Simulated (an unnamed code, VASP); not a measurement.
BaO: VASP beside the unnamed code

INCAR

```
PREC = Accurate
ENCUT = 600
EDIFF = 1E-6
ISMEAR = 0
SIGMA = 0.05
LREAL = False
LASPH = True
NELM = 120
ALGO = Normal
ISIF = 2
LWAVE = False
LCHARG = True
GGA = PS
LELF = True
LVHAR = True
NBANDS = 15
GGA_COMPAT = False
```

KPOINTS

```
regular mesh
0
Gamma
  8 8 8
```

File POSCAR:

```
BaO
1.0
    0.0000000000      2.9700000000      2.9700000000
    2.9700000000      0.0000000000      2.9700000000
    2.9700000000      2.9700000000      0.0000000000
Ba O
1 1
Direct
    0.0000000000      0.0000000000      0.0000000000
    0.5000000000      0.5000000000      0.5000000000
```

Input for the unnamed code:

```yaml
crystal:
  lattice:
    - [0.0, 2.97, 2.97]
    - [2.97, 0.0, 2.97]
    - [2.97, 2.97, 0.0]
  atoms:
    - { symbol: Ba, position: [0.0, 0.0, 0.0] }
    - { symbol: O, position: [0.5, 0.5, 0.5] }
basis:
  ecutwfc: 420
kpoints:
  mp_grid: { grid: [8, 8, 8] }
hamiltonian:
  xc: pbesol
scf:
  occupations: { method: gaussian, width: 0.05 }
output:
  forces: true
  stress: true
  eigenvalues: true
```

Change from the starting cell: strain +0.080 along x and y, +0.080 along z, atoms carried along.

Alike in both runs: task single point; functional PBEsol; k mesh 8 × 8 × 8; occupations gaussian, width 0.05 eV; no spin polarisation.

|  | VASP | unnamed code |
| --- | --- | --- |
| version | VASP 6.6.1 | unnamed code |
| potentials or method | VASP PAW PBE potentials, release 64 (Ba_sv, O) | scalar-relativistic, plane waves, PAW |
| plane-wave cutoff (eV) | 600 | 420 |
| valence electrons in the cell | 16 | 16 |

|  | VASP | unnamed code | unnamed code less VASP |
| --- | --- | --- | --- |
| gap on the k mesh at the Fermi level (eV) | 2.30 | 2.38 | +0.085 |
| least direct gap on the mesh (eV) | 2.30 | 2.38 | +0.085 |
| pressure (GPa) | -9.9 | -10.6 | -0.70 |

VASP's potentials were made for PBE, not for PBEsol. With one functional, cell and mesh, what is left measures potentials, basis and numerics.

Spin-orbit coupling is off throughout.
